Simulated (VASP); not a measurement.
The system is AgI.

```
I Ag
1.0
     0.00000    3.19276    3.19276
     3.19276    0.00000    3.19276
     3.19276    3.19276    0.00000
I Ag
1 1
Cartesian
  4.7891 4.7891 4.7891
  0.0000 0.0000 0.0000
```

Base run:

- Program: VASP 6.6.1
- Functional: LDA
- Potentials or basis: VASP PAW LDA potentials, release 64 (I, Ag)
- Cutoff: 500 eV
- k mesh: 7 × 7 × 7
- Occupations: fermi-dirac, width 0.05 eV
- Spin: no spin polarisation

Its results: band gap on the k mesh 1.09 eV, direct; pressure -0.7 GPa.

Question: The run is repeated on the same cell with these changes: functional from LDA to PBE; potentials or basis from VASP PAW LDA potentials, release 64 (I, Ag) to VASP PAW PBE potentials, release 64 (I, Ag). What comes out?

Answer: Band gap on the k mesh 1.34 eV, direct; pressure 3.9 GPa.

Caveats: spin-orbit coupling is left out, which moves the levels of the heavy elements.

Time and hardware: of two timed runs behind this (inputs of 2 atoms), the shorter needed 21 s of wall time and the longer 30 s, on one MPI rank of Intel Xeon 8259CL or Intel Xeon Platinum 8375C (Ice Lake). The hosts were shared with other jobs.
